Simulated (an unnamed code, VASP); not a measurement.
Ta3BN3: VASP beside the unnamed code

```
CELL_PARAMETERS angstrom
4.35232 0.00000 0.00000
0.00000 4.35232 0.00000
0.00000 0.00000 4.35232
ATOMIC_POSITIONS crystal
Ta 0.50000 0.00000 0.00000
Ta 0.00000 0.50000 0.00000
Ta 0.00000 0.00000 0.50000
B 0.00000 0.00000 0.00000
N 0.00000 0.50000 0.50000
N 0.50000 0.00000 0.50000
N 0.50000 0.50000 0.00000
```

Alike in both runs: functional PBE; k mesh 8 × 8 × 8; occupations gaussian, width 0.1 eV; no spin polarisation.

The unnamed code relaxed the structure, and its values are those at the end. VASP's run is a single point on that final structure, the one shown.

```csv
,VASP,unnamed code
version,VASP 6.6.1,unnamed code
potentials or method,"VASP PAW PBE potentials, release 64 (Ta_pv, B, N)","scalar-relativistic, plane waves, PAW"
plane-wave cutoff (eV),520,420
valence electrons in the cell,51,57
```

The unnamed code gave:

- gap on the k mesh at the Fermi level (eV): none
- pressure (GPa): 0.0

Question: Estimate VASP's values.

Answer: gap on the k mesh at the Fermi level (eV): none; pressure (GPa): 0.5.

A gap of «none» marks a metal or a gap that the smearing closes. VASP's potentials hold 51 valence electrons a cell and the unnamed code's 57, so a difference there can come from the potentials and not from the codes.

Neither program's run includes spin-orbit coupling.

Run times:

|  | VASP | unnamed code |
| --- | --- | --- |
| wall time | not given | 4.7 s |
| run on | 1 core | 3 threads |
| processor | Intel Xeon 8259CL | Arm Neoverse V1 |
| launch command | `mpirun -np 1 vasp_std > vasp.out` | `dft run input.yaml --threads 3 --pin off --max-ram 7680MiB --backend cpu --events-out ev --progress --plain --runs-dir out` |

Each run was timed once on a host shared with other jobs, which can slow it. The unnamed code's time covers its whole relaxation, of 2 steps. The unnamed code was a development build.
